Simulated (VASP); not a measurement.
# SiS3 (R-3c) in VASP: a series of runs

Runs on SiS3. Level: PBE. Tasks: single point, relaxation of cell and atoms.

Everything below comes from runs of VASP 6.6.1. Logs are shortened: lines on timing, memory, paths and dates and some standing lists are left out, and cuts for length are marked.

### Step 1. The cell of the first run

Symmetry: R-3c, No. 167, trigonal system. Conventional cell: a = 5.888 Å, b = 5.888 Å, c = 13.896 Å, α = 90.00°, β = 90.00°, γ = 120.00°. Within 3.1 Å of Si (site symmetry -3) lie 6 S at 2.31 Å. Within 3.1 Å of S (site symmetry 2) lie 2 Si at 2.31 Å and 6 S at 2.99 to 3.06 Å.

### Step 2. Single point, PBE

File INCAR:

```
SYSTEM = SiS3
ALGO     = Normal         ! electronic algorithm
EDIFF    = 1E-6           ! SCF threshold, eV
ENCUT    = 500            ! plane-wave cutoff, eV
GGA      = PE             ! functional
GGA_COMPAT= .FALSE.      
ISIF     = 2              ! what is computed and relaxed
ISMEAR   = 0              ! smearing method
LASPH    = .TRUE.         ! aspherical terms in the spheres
LCHARG   = .TRUE.         ! write CHGCAR
LELF     = .TRUE.         ! ELF
LREAL    = .FALSE.        ! projectors in reciprocal space
LVHAR    = .TRUE.       
LWAVE    = .FALSE.        ! write WAVECAR
NBANDS   = 32             ! bands
NELM     = 120            ! most SCF steps
PREC     = Accurate       ! precision mode
SIGMA    = 0.1            ! smearing width, eV
```

File KPOINTS:

```
k-points
0
G
  3 3 3
  0 0 0
```

File POSCAR:

```
SiS3
1.0
    2.9440652544      1.6997568671      4.6319228256
   -2.9440652544      1.6997568671      4.6319228256
    0.0000000000     -3.3995137343      4.6319228256
Si S
2 6
Direct
    0.5000000000      0.5000000000      0.5000000000
    0.0000000000      0.0000000000      0.0000000000
    0.0718592254      0.4281407746      0.7500000000
    0.7500000000      0.0718592254      0.4281407746
    0.4281407746      0.7500000000      0.0718592254
    0.9281407746      0.5718592254      0.2500000000
    0.2500000000      0.9281407746      0.5718592254
    0.5718592254      0.2500000000      0.9281407746
```

Potentials or basis: VASP PAW PBE potentials, release 64 (Si, S).

Command:

```bash
$ cat potpaw_PBE.64/Si/POTCAR potpaw_PBE.64/S/POTCAR > POTCAR
$ mpirun -np 1 vasp_std > vasp.out
```

OUTCAR:

```text
SYSTEM = SiS3
   EDIFF = 1E-6
   ENCUT = 500
   GGA = PE
   ISIF = 2
   ISMEAR = 0
   LASPH = .TRUE.
   LREAL = .FALSE.
   NELM = 120
   PREC = Accurate

 ion  position               nearest neighbor table
   1  0.500  0.500  0.500-   3 2.31   6 2.31   4 2.31   7 2.31   5 2.31   8 2.31
   2  0.000  0.000  0.000-   3 2.31   6 2.31   5 2.31   8 2.31   7 2.31   4 2.31
   3  0.072  0.428  0.750-   1 2.31   2 2.31
   4  0.750  0.072  0.428-   1 2.31   2 2.31
   5  0.428  0.750  0.072-   2 2.31   1 2.31
   6  0.928  0.572  0.250-   1 2.31   2 2.31
   7  0.250  0.928  0.572-   1 2.31   2 2.31
   8  0.572  0.250  0.928-   2 2.31   1 2.31

  LATTYP: Found a trigonal (rhomboedric) cell.
 ALAT       =     5.7455550377
 COS(alpha) =     0.4748771930

  Lattice vectors:

 A1 = (   2.9440652544,   1.6997568671,   4.6319228256)
 A2 = (  -2.9440652544,   1.6997568671,   4.6319228256)
 A3 = (   0.0000000000,  -3.3995137343,   4.6319228256)

Analysis of symmetry for initial positions (statically):
=====================================================================
 Subroutine PRICEL returns:
 Original cell was already a primitive cell.

 Routine SETGRP: Setting up the symmetry group for a
 trigonal (rhombohedral) supercell.

 Subroutine GETGRP returns: Found 12 space group operations
 (whereof  6 operations were pure point group operations)
 out of a pool of 12 trial point group operations.

The static configuration has the point symmetry S_6 .
 The point group associated with its full space group is D_3d.

Analysis of symmetry for dynamics (positions and initial velocities):
=====================================================================
 Subroutine PRICEL returns:
 Original cell was already a primitive cell.

 Routine SETGRP: Setting up the symmetry group for a
 trigonal (rhombohedral) supercell.

 Subroutine GETGRP returns: Found 12 space group operations
 (whereof  6 operations were pure point group operations)
 out of a pool of 12 trial point group operations.

The dynamic configuration has the point symmetry S_6 .
 The point group associated with its full space group is D_3d.

 Subroutine INISYM returns: Found 12 space group operations
 (whereof  6 operations are pure point group operations),
 and found     1 'primitive' translations

----------------------------------------------------------------------------------------

                                     Primitive cell

  volume of cell :     139.0743

  direct lattice vectors                    reciprocal lattice vectors
     2.944065254  1.699756867  4.631922826     0.169833192  0.098053239  0.071964354
    -2.944065254  1.699756867  4.631922826    -0.169833192  0.098053239  0.071964354
     0.000000000 -3.399513734  4.631922826     0.000000000 -0.196106478  0.071964354

  length of vectors
     5.745555038  5.745555038  5.745555038     0.208893799  0.208893799  0.208893799

  position of ions in fractional coordinates (direct lattice)
     0.500000000  0.500000000  0.500000000
     0.000000000  0.000000000  0.000000000
     0.071859225  0.428140775  0.750000000
     0.750000000  0.071859225  0.428140775
     0.428140775  0.750000000  0.071859225
     0.928140775  0.571859225  0.250000000
     0.250000000  0.928140775  0.571859225
     0.571859225  0.250000000  0.928140775

  ion indices of the primitive-cell ions
   primitive index   ion index
                 1           1
                 2           2
                 3           3
                 4           4
                 5           5
                 6           6
                 7           7
                 8           8

----------------------------------------------------------------------------------------

 KPOINTS: k-points

Automatic generation of k-mesh.
 Grid dimensions read from file:
 generate k-points for:    3    3    3

 Generating k-lattice:

  Cartesian coordinates                     Fractional coordinates (reciprocal lattice)
     0.056611064  0.032684413  0.023988118     0.333333333  0.000000000  0.000000000
    -0.056611064  0.032684413  0.023988118     0.000000000  0.333333333  0.000000000
     0.000000000 -0.065368826  0.023988118     0.000000000  0.000000000  0.333333333

  Length of vectors
     0.069631266  0.069631266  0.069631266

  Shift w.r.t. Gamma in fractional coordinates (k-lattice)
     0.000000000  0.000000000  0.000000000

 Subroutine IBZKPT returns following result:
 ===========================================

 Found      6 irreducible k-points:

 Following reciprocal coordinates:
            Coordinates               Weight
  0.000000  0.000000  0.000000      1.000000
  0.333333  0.000000  0.000000      6.000000
  0.333333  0.333333  0.000000      6.000000
 -0.333333  0.333333  0.000000      6.000000
  0.333333  0.333333  0.333333      2.000000
 -0.333333  0.333333  0.333333      6.000000
   k-points           NKPTS =      6   k-points in BZ     NKDIM =      6   number of bands    NBANDS=     32
   number of dos      NEDOS =    301   number of ions     NIONS =      8
   total plane-waves  NPLWV =  74088
   dimension x,y,z NGX =    42 NGY =   42 NGZ =   42
   dimension x,y,z NGXF=    84 NGYF=   84 NGZF=   84
   ions per type =               2   6
   NGX,Y,Z   is equivalent  to a cutoff of  12.15, 12.15, 12.15 a.u.
   NGXF,Y,Z  is equivalent  to a cutoff of  24.31, 24.31, 24.31 a.u.
 SYSTEM =  SiS3
   PREC   = accura    normal or accurate (medium, high low for compatibility)
   ISTART =      0    job   : 0-new  1-cont  2-samecut
   ICHARG =      2    charge: 1-file 2-atom 10-const
   ISPIN  =      1    spin polarized calculation?
   LNONCOLLINEAR =      F non collinear calculations
   LSORBIT =      F    spin-orbit coupling
   LASPH  =      T    aspherical Exc in radial PAW
   ENCUT  =  500.0 eV  36.75 Ry    6.06 a.u.  10.48 10.48 10.48*2*pi/ulx,y,z
   NELM   =    120;   NELMIN=  2; NELMDL= -5     # of ELM steps
   EDIFF  = 0.1E-05   stopping-criterion for ELM
   LREAL  =      F    real-space projection
   EDIFFG = 0.1E-04   stopping-criterion for IOM
   NSW    =      0    number of steps for IOM
   IBRION =     -1    ionic relax: 0-MD 1-quasi-New 2-CG
   NFREE  =      0    steps in history (QN), initial steepest desc. (CG)
   ISIF   =      2    stress and relaxation
   ISYM   =      2    0-nonsym 1-usesym 2-fastsym
   POTIM  = 0.5000    time-step for ionic-motion
   TEBEG  =    0.0;   TEEND  =   0.0 temperature during run
   PSTRESS=    0.0 pullay stress
   NELECT =      44.0000    total number of electrons
   NUPDOWN=      -1.0000    fix difference up-down
   EMIN   =  10.00;   EMAX   =-10.00  energy-range for DOS
   EFERMI =   0.00;   METHOD = LEGACY
   ISMEAR =     0;   SIGMA  =   0.10  broadening in eV -4-tet -1-fermi 0-gaus
   EFERMI_NEDOS =   21; number of points for ismear=-14 and -15
   IALGO  =     38    algorithm
   IMIX   =      4    mixing-type and parameters
     AMIX     =   0.40;   BMIX     =  1.00
     AMIX_MAG =   1.60;   BMIX_MAG =  1.00
  volume/ion in A,a.u.               =      17.38       117.31
  Fermi-wavevector in a.u.,A,eV,Ry     =   1.115519  2.108024 16.930839  1.244382
  Thomas-Fermi vector in A             =   2.252124
   LORBIT       =      0    0 simple, 1 ext, 2 COOP (PROOUT), +10 PAW based schemes
   GGA     = PE    functional components
   LHFCALC =     F    Hartree Fock is set to
   AEXX    =    0.0000 exact exchange contribution
   IVDW    =     0    specifies the selected vdW correction
   LEPSILON=     F    determine dielectric tensor
   LRPA    =     F    only Hartree local field effects (RPA)
 non-spin polarized calculation
 Gauss-broadening in eV      SIGMA  =   0.10
  energy-cutoff  :      500.00
  volume of cell :      139.07
 maximum number of plane-waves:      3540
 NGX is ok and might be reduce to    42
   NGX = 21   NGY = 21   NGZ = 21

 number of electron      44.0000004 magnetization

 Free energy of the ion-electron system (eV)
  ---------------------------------------------------
  ext. energy  EPLUGINS =         0.00000000
  ---------------------------------------------------
  free energy    TOTEN  =       -34.54546899 eV

  energy without entropy =      -34.52078024  energy(sigma->0) =      -34.53312462

 E-fermi :   6.0892     XC(G=0): -10.3393

 val. band max:        6.0186378820   @ k =  -0.3333   0.3333   0.3333
 cond. band min:       6.1299030758   @ k =   0.3333   0.3333   0.0000
 fundamental gap:      0.1112651937
 Fermi energy:         6.0892273359

 k-point     1 :       0.0000    0.0000    0.0000
  band No.  band energies     occupation
      1      -9.4674      2.00000
      2      -6.3802      2.00000
      3      -6.3802      2.00000
      4      -5.9319      2.00000
      5      -5.9319      2.00000
      6      -5.6163      2.00000
[... 24 lines left out ...]
     31      13.0632      0.00000
     32      14.0292      0.00000

 k-point     2 :       0.3333    0.0000    0.0000
  band No.  band energies     occupation
      1      -8.9407      2.00000
      2      -7.5389      2.00000
      3      -6.4562      2.00000
      4      -6.2041      2.00000
      5      -5.7508      2.00000
      6      -5.6713      2.00000
[... 24 lines left out ...]
     31      12.3968      0.00000
     32      12.4387      0.00000

 k-point     3 :       0.3333    0.3333    0.0000
  band No.  band energies     occupation
      1      -8.7694      2.00000
      2      -6.9416      2.00000
      3      -6.7930      2.00000
      4      -6.7572      2.00000
      5      -6.2028      2.00000
      6      -5.7665      2.00000
[... 24 lines left out ...]
     31      12.3478      0.00000
     32      12.6287      0.00000

 k-point     4 :      -0.3333    0.3333    0.0000
  band No.  band energies     occupation
      1      -8.1556      2.00000
      2      -7.9168      2.00000
      3      -7.2266      2.00000
      4      -6.3559      2.00000
      5      -6.1834      2.00000
      6      -5.4631      2.00000
[... 24 lines left out ...]
     31      12.5582      0.00000
     32      12.7919      0.00000

 k-point     5 :       0.3333    0.3333    0.3333
  band No.  band energies     occupation
      1      -8.8786      2.00000
      2      -7.2403      2.00000
      3      -6.3433      2.00000
      4      -6.3433      2.00000
      5      -6.1037      2.00000
      6      -6.1037      2.00000
[... 24 lines left out ...]
     31      12.1006      0.00000
     32      12.1006      0.00000

 k-point     6 :      -0.3333    0.3333    0.3333
  band No.  band energies     occupation
      1      -8.0364      2.00000
      2      -7.8789      2.00000
      3      -7.1593      2.00000
      4      -6.7829      2.00000
      5      -6.0015      2.00000
      6      -5.6093      2.00000
[... 24 lines left out ...]
     31      12.2299      0.00000
     32      12.4628      0.00000

------------------------ aborting loop because EDIFF is reached ----------------------------------------

  FORCE on cell =-STRESS in cart. coord.  units (eV):
  Direction    XX          YY          ZZ          XY          YZ          ZX
  --------------------------------------------------------------------------------------
  -------------------------------------------------------------------------------------
  Total       -0.0732294     -0.0732294     -0.1271864      0.0000000      0.0000000      0.0000000
  in kB       -0.8436243     -0.8436243     -1.4652258      0.0000000      0.0000000      0.0000000
  external PRESSURE =      -1.0508248 kB  Pullay stress =       0.0000000 kB

 VOLUME and BASIS-vectors are now :
 -----------------------------------------------------------------------------
  energy-cutoff  :      500.00
  volume of cell :      139.07
      direct lattice vectors                 reciprocal lattice vectors
     2.944065254  1.699756867  4.631922826     0.169833192  0.098053239  0.071964354
    -2.944065254  1.699756867  4.631922826    -0.169833192  0.098053239  0.071964354
     0.000000000 -3.399513734  4.631922826     0.000000000 -0.196106478  0.071964354

 POSITION                                       TOTAL-FORCE (eV/Angst)
 -----------------------------------------------------------------------------------
      0.00000     -0.00000      6.94788         0.000000      0.000000      0.000000
      0.00000      0.00000      0.00000         0.000000      0.000000      0.000000
     -1.04892     -1.69976      5.78990        -0.010341      0.000000     -0.000000
      1.99649     -0.05851      5.78990         0.005170     -0.008956      0.000000
     -0.94757      1.75827      5.78990         0.005170      0.008956      0.000000
      1.04892      1.69976      8.10586         0.010341      0.000000     -0.000000
     -1.99649      0.05851      8.10586        -0.005170      0.008956      0.000000
      0.94757     -1.75827      8.10586        -0.005170     -0.008956      0.000000
 -----------------------------------------------------------------------------------
    total drift:                                0.000000      0.000000     -0.000000

  FREE ENERGIE OF THE ION-ELECTRON SYSTEM (eV)
  ---------------------------------------------------
  free  energy   TOTEN  =       -34.5454689940 eV

  energy  without entropy=      -34.5207802436  energy(sigma->0) =      -34.53312462
```

It took 20 s on 1 thread of Intel Xeon 6975P-C (Granite Rapids), shared host; peak memory 0.25 GiB.

What came out:

| Item | Value |
| --- | --- |
| Free energy | -34.5455 eV |
| Pressure | -0.1 GPa |
| Largest force | 0.010 eV/Å |
| Band gap on the k mesh | zero (band 22 reaches 6.63 eV, above the bottom of band 23 at 5.87 eV) |

Forces on the atoms (eV/Å):
```
Si   0.000  0.000  0.000
Si   0.000  0.000  0.000
S   -0.010  0.000  0.000
S    0.005 -0.009  0.000
S    0.005  0.009  0.000
S    0.010  0.000  0.000
S   -0.005  0.009  0.000
S   -0.005 -0.009  0.000
```

Caveat: the k points lie up to 0.44 Å⁻¹ apart.

### Step 3. Relaxation of cell and atoms, PBE

This run uses another cell than the first one, of 21.32 Å³/atom, 1.227 times its volume.

File INCAR:

```
  PREC = Accurate
  ENCUT = 500
  EDIFF = 1E-7
  ISMEAR = 0
  SIGMA = 0.1
  LREAL = False
  LASPH = True
  NELM = 120
  ALGO = Normal
  ISIF = 3
  LWAVE = False
  LCHARG = False
  GGA = PE
  IBRION = 2
  NSW = 90
  EDIFFG = -0.04
  GGA_COMPAT = False
  NELMIN = 4
```

File KPOINTS:

```
regular mesh
0
Gamma
  3 3 3
```

File POSCAR:

```
SiS3
1.0
    3.0815832507      1.7791529192      5.1859466255
   -3.0815832507      1.7791529192      5.1859466255
    0.0000000000     -3.5583058386      5.1859466255
Si S
2 6
Direct
    0.5000000000      0.5000000000      0.5000000000
    0.0000000000      0.0000000000      0.0000000000
    0.1775000000      0.3225000000      0.7500000000
    0.7500000000      0.1775000000      0.3225000000
    0.3225000000      0.7500000000      0.1775000000
    0.8225000000      0.6775000000      0.2500000000
    0.2500000000      0.8225000000      0.6775000000
    0.6775000000      0.2500000000      0.8225000000
```

Potentials or basis: VASP PAW PBE potentials, release 64 (Si, S).

Command:

```bash
$ cat potpaw_PBE.64/Si/POTCAR potpaw_PBE.64/S/POTCAR > POTCAR
$ mpirun -np 1 vasp_std > vasp.out
```

Wall time 8.9 min (1 thread of Intel Xeon 6975P-C (Granite Rapids), shared host); peak memory 0.32 GiB.

Results (log left out):

```
Free energy                            : -34.5525 eV
Relaxed volume                         : 17.34 Å³/atom
Relaxed cell                           : a = 5.734 Å, b = 5.734 Å, c = 5.734 Å, α = 61.81°, β = 61.81°, γ = 61.81°
Space group after relaxing (to 0.05 Å) : R-3c (No. 167)
Energy gained by relaxing              : 236.7 meV/atom
Ionic steps                            : 32
Pressure after relaxing                : 0.0 GPa
Largest force after relaxing           : 0.009 eV/Å
Band gap on the k mesh                 : zero (band 22 reaches 6.69 eV, above the bottom of band 23 at 5.92 eV)
```

Forces in eV/Å, atoms in the order of the input:
```
Si   0.000  0.000  0.000
Si   0.000  0.000  0.000
S    0.009  0.000  0.000
S   -0.004  0.007  0.000
S   -0.004 -0.007  0.000
S   -0.009  0.000  0.000
S    0.004 -0.007  0.000
S    0.004  0.007  0.000
```

Stress tensor (GPa, compression positive):
```
-0.05  0.00  0.00
 0.00 -0.05  0.00
 0.00  0.00  0.21
```

Step by step:
| step | energy change (eV) | largest force (eV/Å) | pressure (GPa) | volume (Å³) |
| --- | --- | --- | --- | --- |
| 1 | 0.0000 | 0.4601 | 1.30 | 170.60 |
| 2 | -0.0669 | 0.3655 | -0.75 | 174.92 |
| 3 | -0.0767 | 0.3127 | -1.75 | 177.28 |
| 4 | -0.1300 | 0.3064 | -1.93 | 176.87 |
| 5 | -0.3132 | 0.2735 | -2.55 | 175.62 |
| 6 | -0.6500 | 0.1587 | -3.89 | 172.88 |
| 7 | -0.9787 | 0.0639 | -6.58 | 166.50 |
| 8 | -1.0190 | 0.0795 | -6.43 | 164.99 |
| 9 | -1.1061 | 0.1446 | -5.92 | 160.48 |
| 10 | -1.0976 | 0.3145 | -4.46 | 151.61 |
| 11 | -1.1352 | 0.2173 | -5.33 | 156.44 |
| 12 | -1.2207 | 0.1561 | -4.59 | 154.71 |
| 13 | -1.4091 | 0.0445 | -2.05 | 149.58 |
| 14 | -1.4244 | 0.5276 | 4.67 | 139.55 |
| 15 | -1.4833 | 0.2778 | 1.09 | 144.40 |
| 16 | -1.5141 | 0.2841 | 0.90 | 144.64 |
| 17 | -1.5907 | 0.3052 | 0.35 | 145.30 |
| 18 | -1.6807 | 0.3547 | -0.62 | 146.45 |
| 19 | -1.6591 | 0.3195 | -2.19 | 147.96 |
| 20 | -1.6997 | 0.3737 | -1.34 | 147.22 |
| 21 | -1.7605 | 0.3688 | -0.60 | 144.48 |
| 22 | -1.8115 | 0.2968 | 1.13 | 139.10 |
| 23 | -1.8556 | 0.0350 | -1.03 | 140.77 |
| 24 | -1.8556 | 0.0314 | -1.07 | 140.80 |
| 25 | -1.8750 | 0.0215 | 0.09 | 138.07 |
| 26 | -1.8753 | 0.0294 | 0.25 | 137.71 |
| 27 | -1.8808 | 0.0713 | -0.06 | 138.08 |
| 28 | -1.8830 | 0.1090 | -0.36 | 138.44 |
| 29 | -1.8864 | 0.0991 | -0.07 | 138.04 |
| 30 | -1.8873 | 0.0874 | 0.19 | 137.70 |
| 31 | -1.8898 | 0.0685 | 0.14 | 137.94 |
| 32 | -1.8933 | 0.0086 | 0.04 | 138.69 |

Final structure:
```
CELL_PARAMETERS angstrom
2.94492 1.70025 4.61637
-2.94492 1.70025 4.61637
0.00000 -3.40050 4.61637
ATOMIC_POSITIONS crystal
Si 0.50000 0.50000 0.50000
Si 0.00000 0.00000 0.00000
S 0.07110 0.42890 0.75000
S 0.75000 0.07110 0.42890
S 0.42890 0.75000 0.07110
S 0.92890 0.57110 0.25000
S 0.25000 0.92890 0.57110
S 0.57110 0.25000 0.92890
```

Levels at points of the mesh, in eV from the Fermi level:
```
           k point  band 19  band 20  band 21  band 22  band 23  band 24
(0.00, 0.00, 0.00)    -0.64    -0.19    -0.19     0.55     0.55     1.80
```

Caveat: the k points lie up to 0.44 Å⁻¹ apart in the final cell; the volume moved by over 15 % at a fixed basis, so the end points are rough.
